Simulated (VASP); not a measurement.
Wanted: the native input for a VASP 6.6.1 run.

| Quantity | Value |
| --- | --- |
| Task | single point |
| Functional | LDA |
| Potentials or basis | VASP PAW LDA potentials, release 64 (Co_sv) |
| Cutoff | 600 eV |
| k mesh | 13 × 13 × 13 |
| Occupations | fermi-dirac, width 0.1 eV |
| Spin | no spin polarisation |
| Dipole correction | no |
| Second run | valence_matched |
| Further INCAR settings | ALGO = Normal; EDIFF = 1e-06; NBANDS = 24 |

The structure of Co lies in POSCAR:

```
Co
1.0
    0.0000000000      2.3312310714      2.3312310714
    2.3312310714      0.0000000000      2.3312310714
    2.3312310714      2.3312310714      0.0000000000
Co
2
Direct
    0.1250000000      0.1250000000      0.1250000000
    0.8750000000      0.8750000000      0.8750000000
```

This cell differs from its parent crystal: volume scaled by 0.92.

The input as run:

INCAR

```
SYSTEM = Co
  PREC = Accurate
  ENCUT = 600
  EDIFF = 1E-6
  ISMEAR = -1
  SIGMA = 0.1
  LREAL = .False.
  LASPH = .True.
  NELM = 120
  ALGO = Normal
  ISIF = 2
  LWAVE = .False.
  LCHARG = .False.
  NBANDS = 24
  GGA_COMPAT = .False.
```

KPOINTS

```
regular mesh
0
Gamma
  13 13 13
  0 0 0
```

Potentials or basis: VASP PAW LDA potentials, release 64 (Co_sv).

Launch:

```bash
$ cat potpaw_LDA.64/Co_sv/POTCAR > POTCAR
$ mpirun -np 1 vasp_std > vasp.out
```

Results of the run:

```
Pressure               : 13.5 GPa
Band gap on the k mesh : zero (band 17 reaches 9.99 eV, above the bottom of band 18 at 8.93 eV)
```

Caveat: the run has no spin polarisation.

It took 45 s on 1 thread of AMD EPYC 9R45 96-Core Processor (Zen 5), on a shared host, peak memory 0.14 GiB.
